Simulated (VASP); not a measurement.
# OsIBr in VASP: further runs

Aim: see how the results for OsIBr move with the level of theory and the settings. Levels: PBE, r2SCAN. Tasks: single point.

Everything below comes from runs of VASP 6.6.1. Logs are shortened: lines on timing, memory, paths and dates and some standing lists are left out, and cuts for length are marked.

### 1 The cell of the first run

The cell holds a slab with vacuum, 3 atoms: a = 3.753 Å, b = 3.753 Å, c = 30.912 Å, α = 90.00°, β = 90.00°, γ = 120.00°.

### 2 Single point, PBE

INCAR

```
SYSTEM = OsIBr
PREC = Accurate
ENCUT = 520
EDIFF = 1E-6
ISMEAR = 0
SIGMA = 0.01
LREAL = .FALSE.
LASPH = .TRUE.
NELM = 80
ALGO = Normal
ISIF = 2
LWAVE = .FALSE.
LCHARG = .TRUE.
LDIPOL = .TRUE.
IDIPOL = 3
DIPOL = 0.5 0.5 0.291
GGA = PE
LELF = .TRUE.
LVHAR = .TRUE.
LVACPOTAV = .TRUE.
NBANDS = 18
```

KPOINTS

```
regular mesh
0
G
  12 12 1
  0 0 0
```

POSCAR

```
OsIBr
1.0
    3.7533214777      0.0000000000      0.0000000000
   -1.8766607389      3.2504717483      0.0000000000
    0.0000000000      0.0000000000     30.9119133568
Os Br I
1 1 1
Direct
    0.3333333333      0.6666666667      0.2845175051
    0.6666666667      0.3333333333      0.3468768991
    0.6666666667      0.3333333333      0.2420552488
```

Potentials or basis: VASP PAW PBE potentials, release 64 (Os, Br, I).

Run with:

```console
> cat potpaw_PBE.64/Os/POTCAR potpaw_PBE.64/Br/POTCAR potpaw_PBE.64/I/POTCAR > POTCAR
> mpirun -np 1 vasp_std > vasp.out
```

OUTCAR:

```text
SYSTEM = OsIBr
   PREC = Accurate
   ENCUT = 520
   EDIFF = 1E-6
   ISMEAR = 0
   LREAL = .FALSE.
   LASPH = .TRUE.
   NELM = 80
   ISIF = 2
   GGA = PE

 ion  position               nearest neighbor table
   1  0.333  0.667  0.285-   3 2.53   3 2.53   3 2.53   2 2.90   2 2.90   2 2.90
   2  0.667  0.333  0.347-   1 2.90   1 2.90   1 2.90
   3  0.667  0.333  0.242-   1 2.53   1 2.53   1 2.53

  LATTYP: Found a hexagonal cell.
 ALAT       =     3.7533214777
 C/A-ratio  =     8.2358821488

  Lattice vectors:

 A1 = (   3.7533214777,   0.0000000000,   0.0000000000)
 A2 = (  -1.8766607389,   3.2504717483,   0.0000000000)
 A3 = (   0.0000000000,   0.0000000000,  30.9119133568)

Analysis of symmetry for initial positions (statically):
=====================================================================
 Subroutine PRICEL returns:
 Original cell was already a primitive cell.

 Routine SETGRP: Setting up the symmetry group for a
 hexagonal supercell.

 Subroutine GETGRP returns: Found  6 space group operations
 (whereof  6 operations were pure point group operations)
 out of a pool of 24 trial point group operations.

The static configuration has the point symmetry C_3v.

Analysis of symmetry for dynamics (positions and initial velocities):
=====================================================================
 Subroutine PRICEL returns:
 Original cell was already a primitive cell.

 Routine SETGRP: Setting up the symmetry group for a
 hexagonal supercell.

 Subroutine GETGRP returns: Found  6 space group operations
 (whereof  6 operations were pure point group operations)
 out of a pool of 24 trial point group operations.

The dynamic configuration has the point symmetry C_3v.

 Subroutine INISYM returns: Found  6 space group operations
 (whereof  6 operations are pure point group operations),
 and found     1 'primitive' translations

----------------------------------------------------------------------------------------

                                     Primitive cell

  volume of cell :     377.1274

  direct lattice vectors                    reciprocal lattice vectors
     3.753321478  0.000000000  0.000000000     0.266430682  0.153823826  0.000000000
    -1.876660739  3.250471748  0.000000000     0.000000000  0.307647652  0.000000000
     0.000000000  0.000000000 30.911913357     0.000000000  0.000000000  0.032349987

  length of vectors
     3.753321478  3.753321478 30.911913357     0.307647652  0.307647652  0.032349987

  position of ions in fractional coordinates (direct lattice)
     0.333333333  0.666666667  0.284517505
     0.666666667  0.333333333  0.346876899
     0.666666667  0.333333333  0.242055249

  ion indices of the primitive-cell ions
   primitive index   ion index
                 1           1
                 2           2
                 3           3

----------------------------------------------------------------------------------------

 KPOINTS: regular mesh

Automatic generation of k-mesh.
 Grid dimensions read from file:
 generate k-points for:   12   12    1

 Generating k-lattice:

  Cartesian coordinates                     Fractional coordinates (reciprocal lattice)
     0.022202557  0.012818652  0.000000000     0.083333333  0.000000000  0.000000000
     0.000000000  0.025637304  0.000000000     0.000000000  0.083333333  0.000000000
     0.000000000  0.000000000  0.032349987     0.000000000  0.000000000  1.000000000

  Length of vectors
     0.025637304  0.025637304  0.032349987

  Shift w.r.t. Gamma in fractional coordinates (k-lattice)
     0.000000000  0.000000000  0.000000000

 Subroutine IBZKPT returns following result:
 ===========================================

 Found     19 irreducible k-points:

 Following reciprocal coordinates:
            Coordinates               Weight
  0.000000  0.000000  0.000000      1.000000
  0.083333 -0.000000  0.000000      6.000000
  0.166667  0.000000  0.000000      6.000000
  0.250000  0.000000  0.000000      6.000000
  0.333333  0.000000  0.000000      6.000000
  0.416667  0.000000  0.000000      6.000000
[... 11 lines left out ...]
  0.333333  0.250000  0.000000     12.000000
  0.333333  0.333333  0.000000      2.000000
   k-points           NKPTS =     19   k-points in BZ     NKDIM =     19   number of bands    NBANDS=     18
   number of dos      NEDOS =    301   number of ions     NIONS =      3
   total plane-waves  NPLWV = 188160
   dimension x,y,z NGX =    28 NGY =   28 NGZ =  240
   dimension x,y,z NGXF=    56 NGYF=   56 NGZF=  480
   ions per type =               1   1   1
   NGX,Y,Z   is equivalent  to a cutoff of  12.40, 12.40, 12.91 a.u.
   NGXF,Y,Z  is equivalent  to a cutoff of  24.80, 24.80, 25.81 a.u.
 SYSTEM =  OsIBr
   PREC   = accura    normal or accurate (medium, high low for compatibility)
   ISTART =      0    job   : 0-new  1-cont  2-samecut
   ICHARG =      2    charge: 1-file 2-atom 10-const
   ISPIN  =      1    spin polarized calculation?
   LNONCOLLINEAR =      F non collinear calculations
   LSORBIT =      F    spin-orbit coupling
   LASPH  =      T    aspherical Exc in radial PAW
   ENCUT  =  520.0 eV  38.22 Ry    6.18 a.u.   6.98  6.98 57.48*2*pi/ulx,y,z
   NELM   =     80;   NELMIN=  2; NELMDL= -5     # of ELM steps
   EDIFF  = 0.1E-05   stopping-criterion for ELM
   LREAL  =      F    real-space projection
   EDIFFG = 0.1E-04   stopping-criterion for IOM
   NSW    =      0    number of steps for IOM
   IBRION =     -1    ionic relax: 0-MD 1-quasi-New 2-CG
   NFREE  =      0    steps in history (QN), initial steepest desc. (CG)
   ISIF   =      2    stress and relaxation
   ISYM   =      2    0-nonsym 1-usesym 2-fastsym
   POTIM  = 0.5000    time-step for ionic-motion
   TEBEG  =    0.0;   TEEND  =   0.0 temperature during run
   PSTRESS=    0.0 pullay stress
   NELECT =      22.0000    total number of electrons
   NUPDOWN=      -1.0000    fix difference up-down
   EMIN   =  10.00;   EMAX   =-10.00  energy-range for DOS
   EFERMI =   0.00;   METHOD = LEGACY
   ISMEAR =     0;   SIGMA  =   0.01  broadening in eV -4-tet -1-fermi 0-gaus
   EFERMI_NEDOS =   21; number of points for ismear=-14 and -15
   IALGO  =     38    algorithm
   IMIX   =      4    mixing-type and parameters
     AMIX     =   0.40;   BMIX     =  1.00
     AMIX_MAG =   1.60;   BMIX_MAG =  1.00
  volume/ion in A,a.u.               =     125.71       848.33
  Fermi-wavevector in a.u.,A,eV,Ry     =   0.634921  1.199827  5.484845  0.403125
  Thomas-Fermi vector in A             =   1.699080
   LORBIT       =      0    0 simple, 1 ext, 2 COOP (PROOUT), +10 PAW based schemes
   GGA     = PE    functional components
   LHFCALC =     F    Hartree Fock is set to
   AEXX    =    0.0000 exact exchange contribution
   IVDW    =     0    specifies the selected vdW correction
   LEPSILON=     F    determine dielectric tensor
   LRPA    =     F    only Hartree local field effects (RPA)
 non-spin polarized calculation
 Gauss-broadening in eV      SIGMA  =   0.01
  energy-cutoff  :      520.00
  volume of cell :      377.13
 maximum number of plane-waves:     10194
 NGX is ok and might be reduce to    28
   NGX = 13   NGY = 13   NGZ =115

 number of electron      22.0000000 magnetization

 dipolmoment           0.000000      0.000000      0.153258 electrons x Angstroem

 Free energy of the ion-electron system (eV)
  ---------------------------------------------------
  ext. energy  EPLUGINS =         0.00000000
  ---------------------------------------------------
  free energy    TOTEN  =       -12.04032435 eV

  energy without entropy =      -12.04032435  energy(sigma->0) =      -12.04032435

 E-fermi :  -2.2327     XC(G=0):  -2.4005

 val. band max:       -2.2975816781   @ k =   0.3333   0.3333   0.0000
 cond. band min:      -1.7114177490   @ k =   0.5000   0.0000   0.0000
 fundamental gap:      0.5861639290
 Fermi energy:        -2.2326504595

 k-point     1 :       0.0000    0.0000    0.0000
  band No.  band energies     occupation
      1     -18.3128      2.00000
      2     -17.3812      2.00000
      3      -9.1314      2.00000
      4      -7.2897      2.00000
      5      -7.2897      2.00000
      6      -5.3543      2.00000
[... 10 lines left out ...]
     17       1.9704      0.00000
     18       2.2279      0.00000

 k-point     2 :       0.0833   -0.0000    0.0000
  band No.  band energies     occupation
      1     -18.2614      2.00000
      2     -17.3570      2.00000
      3      -9.0573      2.00000
      4      -7.4919      2.00000
      5      -7.2868      2.00000
      6      -5.4398      2.00000
[... 10 lines left out ...]
     17       2.0732      0.00000
     18       2.5125      0.00000

 k-point     3 :       0.1667    0.0000    0.0000
  band No.  band energies     occupation
      1     -18.1168      2.00000
      2     -17.2887      2.00000
      3      -8.8535      2.00000
      4      -7.9863      2.00000
      5      -7.2915      2.00000
      6      -5.7303      2.00000
[... 10 lines left out ...]
     17       2.3556      0.00000
     18       2.9647      0.00000

 k-point     4 :       0.2500    0.0000    0.0000
  band No.  band energies     occupation
      1     -17.9091      2.00000
      2     -17.1894      2.00000
      3      -8.7321      2.00000
      4      -8.4162      2.00000
      5      -7.3273      2.00000
      6      -6.1656      2.00000
[... 270 lines left out ...]
      4      -8.2834      2.00000
      5      -7.8299      2.00000
      6      -6.5335      2.00000
[... 10 lines left out ...]
     17       3.6908      0.00000
     18       4.3395      0.00000

 k-point    18 :       0.3333    0.2500    0.0000
  band No.  band energies     occupation
      1     -17.3843      2.00000
      2     -16.9030      2.00000
      3      -9.2735      2.00000
      4      -8.5091      2.00000
      5      -7.7556      2.00000
      6      -6.5736      2.00000
[... 10 lines left out ...]
     17       4.4110      0.00000
     18       4.6901      0.00000

 k-point    19 :       0.3333    0.3333    0.0000
  band No.  band energies     occupation
      1     -17.3554      2.00000
      2     -16.8832      2.00000
      3      -8.9553      2.00000
      4      -8.9317      2.00000
      5      -7.7205      2.00000
      6      -6.5308      2.00000
[... 10 lines left out ...]
     17       4.3903      0.00000
     18       5.0624      0.00000

------------------------ aborting loop because EDIFF is reached ----------------------------------------

  FORCE on cell =-STRESS in cart. coord.  units (eV):
  Direction    XX          YY          ZZ          XY          YZ          ZX
  --------------------------------------------------------------------------------------
  -------------------------------------------------------------------------------------
  Total        0.6790834      0.6790834      0.4229024     -0.0000000      0.0000000      0.0000000
  in kB        2.8849988      2.8849988      1.7966468     -0.0000000      0.0000000      0.0000000
  external PRESSURE =       2.5222148 kB  Pullay stress =       0.0000000 kB

 VOLUME and BASIS-vectors are now :
 -----------------------------------------------------------------------------
  energy-cutoff  :      520.00
  volume of cell :      377.13
      direct lattice vectors                 reciprocal lattice vectors
     3.753321478  0.000000000  0.000000000     0.266430682  0.153823826  0.000000000
    -1.876660739  3.250471748  0.000000000     0.000000000  0.307647652  0.000000000
     0.000000000  0.000000000 30.911913357     0.000000000  0.000000000  0.032349987

 POSITION                                       TOTAL-FORCE (eV/Angst)
 -----------------------------------------------------------------------------------
     -0.00000      2.16698      8.79498        -0.000000      0.000000      0.078630
      1.87666      1.08349     10.72263        -0.000000     -0.000000      0.101098
      1.87666      1.08349      7.48239         0.000000     -0.000000     -0.179728
 -----------------------------------------------------------------------------------
    total drift:                               -0.000000     -0.000000     -0.000271

  FREE ENERGIE OF THE ION-ELECTRON SYSTEM (eV)
  ---------------------------------------------------
  free  energy   TOTEN  =       -12.0403243482 eV

  energy  without entropy=      -12.0403243482  energy(sigma->0) =      -12.04032435

 vacuum level on the upper side and lower side of the slab         3.141         0.870
```

It took 3.1 min on 1 thread of Intel Xeon Platinum 8259CL at 2.50GHz (Skylake/Cascade Lake), shared host; peak memory 0.55 GiB.

Results:

```yaml
Free_energy: -12.0403 eV
Largest_force: 0.180 eV/Å
Band_gap_on_the_k_mesh: 0.59 eV (least direct gap 0.81 eV)
```

Forces on the atoms (eV/Å):
```
Os   0.000  0.000  0.079
Br   0.000  0.000  0.101
I    0.000  0.000 -0.180
```

Caveat: spin-orbit coupling is left out, which moves the levels of the heavy elements.

### 3 Single point, r2SCAN

POSCAR is that of step 2.

INCAR.step1

```
ALGO = Normal ; DIPOL = 0.5 0.5 0.291
EDIFF = 1E-4 ; ENCUT = 520
GGA = PE ; IDIPOL = 3
ISMEAR = 0 ; LASPH = T
LCHARG = F ; LDIPOL = T
LREAL = F ; LWAVE = T
NBANDS = 18 ; NELM = 60
PREC = Accurate ; SIGMA = 0.01
```

INCAR.step2

```
ALGO = Normal ; DIPOL = 0.5 0.5 0.291
EDIFF = 1E-7 ; ENCUT = 520
IDIPOL = 3 ; ISIF = 2
ISMEAR = 0 ; ISTART = 1
LASPH = T ; LCHARG = T
LDIPOL = T ; LELF = T
LMIXTAU = T ; LREAL = F
LVACPOTAV = T ; LVHAR = T
LWAVE = F ; METAGGA = R2SCAN
NBANDS = 18 ; NELM = 60
PREC = Accurate ; SIGMA = 0.01
```

KPOINTS

```
k-points
0
Gamma
  12 12 1
```

Potentials or basis: VASP PAW PBE potentials, release 64 (Os, Br, I).

Run with:

```console
> cat potpaw_PBE.64/Os/POTCAR potpaw_PBE.64/Br/POTCAR potpaw_PBE.64/I/POTCAR > POTCAR
> cp INCAR.step1 INCAR
> mpirun -np 1 vasp_std > vasp.out
> cp INCAR.step2 INCAR
> mpirun -np 1 vasp_std > vasp.out
```

Run time: 15 min. Hardware: 1 thread of Intel Xeon Platinum 8259CL at 2.50GHz (Skylake/Cascade Lake), shared host; peak memory 0.59 GiB.

It converged, with:

```
Free energy                            : -88.5848 eV
Largest force                          : 0.009 eV/Å
Band gap on the k mesh                 : 0.86 eV (least direct gap 1.02 eV)
Ionisation potential of the upper face : 5.77 eV
```

Forces on the atoms (eV/Å):
```
Os   0.000  0.000 -0.009
Br   0.000  0.000  0.004
I    0.000  0.000  0.005
```

Levels at points of the mesh, in eV from the valence-band top:
| k point | band 9 | band 10 | band 11 | band 12 | band 13 | band 14 |
| --- | --- | --- | --- | --- | --- | --- |
| (0.00, 0.00, 0.00) | -1.12 | -0.56 | -0.56 | 1.60 | 1.60 | 2.54 |
| (0.50, 0.00, 0.00) | -1.98 | -0.76 | -0.66 | 0.86 | 1.52 | 2.67 |

Caveat: the PAW data sets were made with another functional, which shifts forces and pressure a little; spin-orbit coupling is left out, which moves the levels of the heavy elements.
